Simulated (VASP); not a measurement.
# Al2HgPt4 (I-4) in VASP: single point with r2SCAN

Aim: the single point of Al2HgPt4 with r2SCAN.

Program: VASP 6.6.1. These are calculated values, not measurements. Logs are shortened: lines on timing, memory, paths and dates and some standing lists are left out, and cuts for length are marked.

**1. The cell of the first run**

The structure is tetragonal, space group I-4 (No. 82). Conventional cell: a = 5.147 Å, b = 5.147 Å, c = 10.381 Å, α = 90.00°, β = 90.00°, γ = 90.00°. Within 3.0 Å of Al (site symmetry -4) lie 4 Pt at 2.23 Å. Al (site symmetry -4) has 4 Pt at 2.23 Å within 3.0 Å. Within 3.0 Å of Pt (site symmetry 1) lie 2 Al at 2.23 Å and 1 Hg at 2.23 Å. Hg (site symmetry -4) has 4 Pt at 2.23 Å within 3.0 Å.

**2. Single point, r2SCAN**

POSCAR reads:

```
Al2HgPt4
1.0
    0.0000000000      5.1466980000      0.0000000000
    5.1466980000      0.0000000000      0.0000000000
    2.5733490000      2.5733490000     -5.1904150000
Al Pt Hg
2 4 1
Direct
    0.7500000000      0.2500000000      0.5000000000
    0.5000000000      0.5000000000      0.0000000000
    0.3750000000      0.3750000000      0.7500000000
    0.6250000000      0.1250000000      0.2500000000
    0.8750000000      0.8750000000      0.7500000000
    0.1250000000      0.6250000000      0.2500000000
    0.0000000000      0.0000000000      0.0000000000
```

INCAR.step1 reads:

```
SYSTEM = Al2HgPt4
PREC = Accurate ; ENCUT = 520
ISMEAR = -1 ; SIGMA = 0.1
LREAL = .False. ; LASPH = .True.
NELM = 80 ; NBANDS = 38
GGA = PE ; ALGO = Normal
EDIFF = 1E-4 ; LWAVE = .True.
LCHARG = .False.
```

INCAR.step2 reads:

```
SYSTEM = Al2HgPt4
PREC = Accurate ; ENCUT = 520
EDIFF = 1E-7 ; ISMEAR = -1
SIGMA = 0.1 ; LREAL = .False.
LASPH = .True. ; NELM = 80
ALGO = Normal ; ISIF = 2
LWAVE = .False. ; LCHARG = .False.
METAGGA = R2SCAN ; LMIXTAU = .True.
NBANDS = 38 ; ISTART = 1
```

KPOINTS reads:

```
Automatic mesh
0
Gamma
  7 7 7
  0 0 0
```

Potentials or basis: VASP PAW PBE potentials, release 64 (Al, Pt, Hg).

Run with:

```sh
> cat potpaw_PBE.64/Al/POTCAR potpaw_PBE.64/Pt/POTCAR potpaw_PBE.64/Hg/POTCAR > POTCAR
> cp INCAR.step1 INCAR
> mpirun -np 1 vasp_std > vasp.out
> cp INCAR.step2 INCAR
> mpirun -np 1 vasp_std > vasp.out
```

OUTCAR:

```text
SYSTEM = Al2HgPt4
   PREC = Accurate
   ENCUT = 520
   EDIFF = 1E-7
   ISMEAR = -1
   LREAL = .False.
   LASPH = .True.
   NELM = 80
   ISIF = 2
   METAGGA = R2SCAN
   ISTART = 1

 ion  position               nearest neighbor table
   1  0.750  0.250  0.500-   3 2.23   4 2.23   5 2.23   6 2.23
   2  0.500  0.500  0.000-   3 2.23   4 2.23   5 2.23   6 2.23
   3  0.375  0.375  0.750-   1 2.23   2 2.23   7 2.23
   4  0.625  0.125  0.250-   1 2.23   2 2.23   7 2.23
   5  0.875  0.875  0.750-   1 2.23   2 2.23   7 2.23
   6  0.125  0.625  0.250-   1 2.23   2 2.23   7 2.23
   7  0.000  0.000  0.000-   3 2.23   4 2.23   5 2.23   6 2.23

  LATTYP: Found a body centered tetragonal cell.
 ALAT       =     5.1466980000
 C/A-ratio  =     2.0169883681

  Lattice vectors:

 A1 = (  -2.5733490000,   2.5733490000,   5.1904150000)
 A2 = (   2.5733490000,  -2.5733490000,   5.1904150000)
 A3 = (   2.5733490000,   2.5733490000,  -5.1904150000)

Analysis of symmetry for initial positions (statically):
=====================================================================
 Subroutine PRICEL returns:
 Original cell was already a primitive cell.

 Routine SETGRP: Setting up the symmetry group for a
 body centered tetragonal supercell.

 Subroutine GETGRP returns: Found  4 space group operations
 (whereof  4 operations were pure point group operations)
 out of a pool of 16 trial point group operations.

The static configuration has the point symmetry S_4 .

Analysis of symmetry for dynamics (positions and initial velocities):
=====================================================================
 Subroutine PRICEL returns:
 Original cell was already a primitive cell.

 Routine SETGRP: Setting up the symmetry group for a
 body centered tetragonal supercell.

 Subroutine GETGRP returns: Found  4 space group operations
 (whereof  4 operations were pure point group operations)
 out of a pool of 16 trial point group operations.

The dynamic configuration has the point symmetry S_4 .

 Subroutine INISYM returns: Found  4 space group operations
 (whereof  4 operations are pure point group operations),
 and found     1 'primitive' translations

----------------------------------------------------------------------------------------

                                     Primitive cell

[... 101 lines left out ...]
   LREAL  =      F    real-space projection
   EDIFFG = 0.1E-05   stopping-criterion for IOM
   NSW    =      0    number of steps for IOM
   IBRION =     -1    ionic relax: 0-MD 1-quasi-New 2-CG
   NFREE  =      0    steps in history (QN), initial steepest desc. (CG)
   ISIF   =      2    stress and relaxation
   ISYM   =      2    0-nonsym 1-usesym 2-fastsym
   POTIM  = 0.5000    time-step for ionic-motion
   TEBEG  =    0.0;   TEEND  =   0.0 temperature during run
   PSTRESS=    0.0 pullay stress
   NELECT =      58.0000    total number of electrons
   NUPDOWN=      -1.0000    fix difference up-down
   EMIN   =  10.00;   EMAX   =-10.00  energy-range for DOS
   EFERMI =   0.00;   METHOD = LEGACY
   ISMEAR =    -1;   SIGMA  =   0.10  broadening in eV -4-tet -1-fermi 0-gaus
   EFERMI_NEDOS =   21; number of points for ismear=-14 and -15
   IALGO  =     38    algorithm
   IMIX   =      4    mixing-type and parameters
     AMIX     =   0.40;   BMIX     =  1.00
     AMIX_MAG =   1.60;   BMIX_MAG =  1.00
  volume/ion in A,a.u.               =      19.64       132.54
  Fermi-wavevector in a.u.,A,eV,Ry     =   1.227810  2.320224 20.511005  1.507516
  Thomas-Fermi vector in A             =   2.362759
   LORBIT       =      0    0 simple, 1 ext, 2 COOP (PROOUT), +10 PAW based schemes
   METAGGA = R2SCAN    functional components
   LHFCALC =     F    Hartree Fock is set to
   AEXX    =    0.0000 exact exchange contribution
   IVDW    =     0    specifies the selected vdW correction
   LEPSILON=     F    determine dielectric tensor
   LRPA    =     F    only Hartree local field effects (RPA)
 non-spin polarized calculation
  energy-cutoff  :      520.00
  volume of cell :      137.49
 maximum number of plane-waves:      3739
 NGX is ok and might be reduce to    40

 number of electron      57.9999997 magnetization

 Free energy of the ion-electron system (eV)
  ---------------------------------------------------
  ext. energy  EPLUGINS =         0.00000000
  ---------------------------------------------------
  free energy    TOTEN  =      -260.86045485 eV

  energy without entropy =     -260.77860046  energy(sigma->0) =     -260.81952766

 E-fermi :   5.8558     XC(G=0): -11.5096

 val. band max:        5.8404514678   @ k =  -0.2857   0.0000   0.2857
 cond. band min:       5.8697658149   @ k =   0.0000   0.0000   0.0000
 fundamental gap:      0.0293143471
 Fermi energy:         5.8557966102

 k-point     1 :       0.0000    0.0000    0.0000
  band No.  band energies     occupation
      1      -3.7508      2.00000
      2      -3.7508      2.00000
      3      -3.7101      2.00000
      4      -3.4238      2.00000
      5      -3.2869      2.00000
      6      -3.2683      2.00000
[... 973 lines left out ...]
     37      12.1462      0.00000
     38      12.2967      0.00000

 [... further k-points ...]

------------------------ aborting loop because EDIFF is reached ----------------------------------------

  FORCE on cell =-STRESS in cart. coord.  units (eV):
  Direction    XX          YY          ZZ          XY          YZ          ZX
  --------------------------------------------------------------------------------------
  -------------------------------------------------------------------------------------
  Total       35.0654779     35.0654779     34.0962160      0.0000060     -0.0000000      0.0000000
  in kB      408.6306051    408.6306051    397.3354486      0.0000700     -0.0000000      0.0000000
  external PRESSURE =     404.8655530 kB  Pullay stress =       0.0000000 kB

 VOLUME and BASIS-vectors are now :
 -----------------------------------------------------------------------------
  energy-cutoff  :      520.00
  volume of cell :      137.49
      direct lattice vectors                 reciprocal lattice vectors
     0.000000000  5.146698000  0.000000000     0.000000000  0.194299335  0.096331411
     5.146698000  0.000000000  0.000000000     0.194299335  0.000000000  0.096331411
     2.573349000  2.573349000 -5.190415000     0.000000000  0.000000000 -0.192662822

 POSITION                                       TOTAL-FORCE (eV/Angst)
 -----------------------------------------------------------------------------------
      2.57335      5.14670     -2.59521         0.000000     -0.000000     -0.000000
      2.57335      2.57335      0.00000         0.000000     -0.000000     -0.000000
      3.86002      3.86002     -3.89281         5.739918      2.173397      5.813571
      1.28667      3.86002     -1.29760         2.173397     -5.739918     -5.813571
      6.43337      6.43337     -3.89281        -5.739918     -2.173397      5.813571
      3.86002      1.28667     -1.29760        -2.173397      5.739918     -5.813571
      0.00000      0.00000      0.00000         0.000000     -0.000000     -0.000000
 -----------------------------------------------------------------------------------
    total drift:                                0.000399      0.000418      0.000907

  FREE ENERGIE OF THE ION-ELECTRON SYSTEM (eV)
  ---------------------------------------------------
  free  energy   TOTEN  =      -260.8604548522 eV

  energy  without entropy=     -260.7786004629  energy(sigma->0) =     -260.81952766
```

OSZICAR.step1:

```text
N       E                     dE             d eps       ncg     rms          rms(c)
DAV:   1     0.364812013325E+03    0.36481E+03   -0.28131E+04  3952   0.141E+03
DAV:   2    -0.100261970355E+02   -0.37484E+03   -0.35250E+03  4340   0.308E+02
DAV:   3    -0.260793082349E+02   -0.16053E+02   -0.15726E+02  4554   0.622E+01
DAV:   4    -0.262958171564E+02   -0.21651E+00   -0.21626E+00  4240   0.739E+00
DAV:   5    -0.262993832636E+02   -0.35661E-02   -0.35659E-02  4448   0.100E+00    0.275E+01
DAV:   6    -0.235957005437E+02    0.27037E+01   -0.10958E+01  4266   0.235E+01    0.240E+01
DAV:   7    -0.234842332791E+02    0.11147E+00   -0.87646E-01  4348   0.606E+00    0.116E+01
DAV:   8    -0.234362630217E+02    0.47970E-01   -0.55575E-02  4270   0.139E+00    0.142E+00
DAV:   9    -0.234338428008E+02    0.24202E-02   -0.10655E-02  4406   0.732E-01    0.195E-01
DAV:  10    -0.234337598408E+02    0.82960E-04   -0.78012E-04  4168   0.169E-01
   1 F= -.23433760E+02 E0= -.23389203E+02  d E =-.891143E-01
```

Wall time 20 min (1 thread of Intel Xeon (Emerald Rapids), shared host); peak memory 0.46 GiB.

Results:

```
Free energy            : -260.8605 eV
Pressure               : 40.5 GPa
Largest force          : 8.454 eV/Å
Band gap on the k mesh : zero (bands 29 and 30 overlap by 0.87 eV)
```

Forces in eV/Å, atoms in the order of the input:
```
Al   0.000  0.000  0.000
Al   0.000  0.000  0.000
Pt   5.740  2.173  5.814
Pt   2.173 -5.740 -5.814
Pt  -5.740 -2.173  5.814
Pt  -2.173  5.740 -5.814
Hg   0.000  0.000  0.000
```

Stress tensor (GPa, compression positive):
```
40.86  0.00  0.00
 0.00 40.86  0.00
 0.00  0.00 39.73
```

Levels at points of the mesh, in eV from the Fermi level:
```tsv
k point	band 26	band 27	band 28	band 29	band 30	band 31	band 32	band 33
(0.00, 0.00, 0.00)	-1.24	-0.62	0.01	0.01	0.18	1.38	1.61	2.87
```

Caveat: the cell stands under pressure; the PAW data sets were made with another functional, which shifts forces and pressure a little; spin-orbit coupling is left out, which moves the levels of the heavy elements.

The gap in the log of VASP goes by the Fermi energy; the results here count the filled bands.